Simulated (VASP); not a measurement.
Wanted: the native input for a VASP 6.6.1 run.

* Task: single point
* Functional: PBE
* Potentials or basis: VASP PAW PBE potentials, release 64 (Ir)
* Cutoff: 520 eV
* k mesh: 5 × 5 × 1
* Occupations: gaussian, width 0.1 eV
* Spin: no spin polarisation
* Dipole correction: yes
* Further INCAR settings: LREAL = Auto; ALGO = Normal; EDIFF = 1e-06; NBANDS = 80

The structure of Ir lies in POSCAR:

```
Ir
1.0
    5.4297315600      0.0000000000      0.0000000000
    0.0000000000      5.4297315600      0.0000000000
    0.0000000000      0.0000000000     25.7590998744
Ir
15
Direct
    0.2500000000      0.2500000000      0.3882123230
    0.2500000000      0.7500000000      0.3882123230
    0.7500000000      0.2500000000      0.3882123230
    0.7500000000      0.7500000000      0.3882123230
    0.0000000000      0.0000000000      0.4627374379
    0.0000000000      0.5000000000      0.4627374379
    0.5000000000      0.0000000000      0.4627374379
    0.5000000000      0.5000000000      0.4627374379
    0.2461019664      0.2461019664      0.5387919004
    0.2461019664      0.7538980336      0.5387919004
    0.7538980336      0.2461019664      0.5387919004
    0.7538980336      0.7538980336      0.5387919004
    0.0000000000      0.5000000000      0.6073373809
    0.5000000000      0.0000000000      0.6073373809
    0.5000000000      0.5000000000      0.6085816126
```

This cell differs from its parent crystal: atoms taken out, then relaxed in part.

These files were run (other wordings do the same):

INCAR

```
ALGO = Normal
DIPOL = 0.5 0.5 0.492
EDIFF = 1E-6
ENCUT = 520
GGA = PE
IDIPOL = 3
ISIF = 2
ISMEAR = 0
LASPH = T
LCHARG = F
LDIPOL = T
LREAL = Auto
LWAVE = F
NBANDS = 80
NELM = 100
PREC = Accurate
SIGMA = 0.1
```

KPOINTS

```
k-points
0
Gamma
  5 5 1
```

Potentials or basis: VASP PAW PBE potentials, release 64 (Ir).

Command:

```bash
$ cat potpaw_PBE.64/Ir/POTCAR > POTCAR
$ mpirun -np 1 vasp_std > vasp.out
```

Results of the run:

```
Largest force          : 0.977 eV/Å
Band gap on the k mesh : zero (an odd number of electrons rules out a gap without spin polarisation)
```

Caveat: the cell differs from its parent crystal (atoms taken out, then relaxed in part); spin-orbit coupling is left out, which moves the levels of the heavy elements.

It took 24 min on 1 thread of Intel(R) Xeon(R) Platinum 8375C CPU @ 2.90GHz (Ice Lake) (shared host), peak memory 0.73 GiB.
